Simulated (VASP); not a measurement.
AlNi, 2 atoms in the cell. The structure is tetragonal, space group P4/mmm (No. 123). The conventional cell has a = 3.001 Å, b = 3.001 Å, c = 2.792 Å, α = 90.00°, β = 90.00°, γ = 90.00°. Within 3.4 Å of Al (site symmetry 4/mmm) lie 8 Ni at 2.54 Å and 6 Al at 2.79 to 3.00 Å. Ni (site symmetry 4/mmm) has 8 Al at 2.54 Å and 6 Ni at 2.79 to 3.00 Å within 3.4 Å. 

- Program: VASP 6.6.1
- Task: single point
- Functional: PBEsol
- Potentials or basis: VASP PAW PBE potentials, release 64 (Al, Ni)
- Cutoff: 520 eV
- k mesh: 16 × 16 × 16
- Occupations: gaussian, width 0.15 eV
- Spin: no spin polarisation
- Dipole correction: no
- Further INCAR settings: ALGO = Fast; EDIFF = 1e-06; NBANDS = 14

Potentials or basis: VASP PAW PBE potentials, release 64 (Al, Ni).

The run is started by

```bash
$ cat potpaw_PBE.64/Al/POTCAR potpaw_PBE.64/Ni/POTCAR > POTCAR
$ mpirun -np 1 vasp_std > vasp.out
```

Hardware: 1 thread of Intel(R) Xeon(R) 6975P-C (Granite Rapids), with other jobs on the host.

Task: Estimate the wall time of this run.

Result: It took 69 s on 1 thread of Intel(R) Xeon(R) 6975P-C (Granite Rapids), on a shared host, peak memory 0.34 GiB. Counts: scf iterations 15, k points 657.
